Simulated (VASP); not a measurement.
Wanted: the native input for a VASP 6.6.1 run.

| Quantity | Value |
| --- | --- |
| Task | single point |
| Functional | PBE |
| Potentials or basis | VASP PAW PBE potentials, release 64 (Ge_d, Sc_sv) |
| Cutoff | 500 eV |
| k mesh | 3 × 3 × 3 |
| Occupations | methfessel-paxton, width 0.15 eV |
| Spin | collinear spin |
| Starting moments | [0.0, 0.5, 0.5, -0.5] μB |
| Dipole correction | no |
| Further INCAR settings | ALGO = Normal; EDIFF = 1e-06; NBANDS = 36 |

The structure of Sc3Ge lies in POSCAR:

```
Sc3Ge
1.0
    4.4699930000      0.0000000000      0.0000000000
    0.0000000000      4.4699930000      0.0000000000
    0.0000000000      0.0000000000      4.4699930000
Ge Sc
1 3
Direct
    0.0000000000      0.0000000000      0.0000000000
    0.5000000000      0.5000000000      0.0000000000
    0.5000000000      0.0000000000      0.5000000000
    0.0000000000      0.5000000000      0.5000000000
```

One way to write it, as run:

INCAR

```
PREC = Accurate
ENCUT = 500
EDIFF = 1E-6
ISMEAR = 1
SIGMA = 0.15
LREAL = False
LASPH = True
NELM = 200
ALGO = Normal
ISIF = 2
LWAVE = False
LCHARG = False
ISPIN = 2
MAGMOM = 0 0.5 0.5 -0.5
LORBIT = 11
LMAXMIX = 4
GGA = PE
NBANDS = 36
GGA_COMPAT = False
```

KPOINTS

```
Automatic mesh
0
Gamma
  3 3 3
```

Potentials or basis: VASP PAW PBE potentials, release 64 (Ge_d, Sc_sv).

The run is started by

```sh
$ cat potpaw_PBE.64/Ge_d/POTCAR potpaw_PBE.64/Sc_sv/POTCAR > POTCAR
$ mpirun -np 1 vasp_std > vasp.out
```

It gave:

The pressure is -5.2 GPa. The net moment is 0.03 μB per cell and the valence electrons inside the program's atomic spheres are Ge 12.25; Sc 9.40.

Caveat: the k points lie up to 0.47 Å⁻¹ apart.

Wall time 87 s on 1 thread of Intel(R) Xeon(R) Processor (Emerald Rapids) (shared host), peak memory 0.25 GiB.
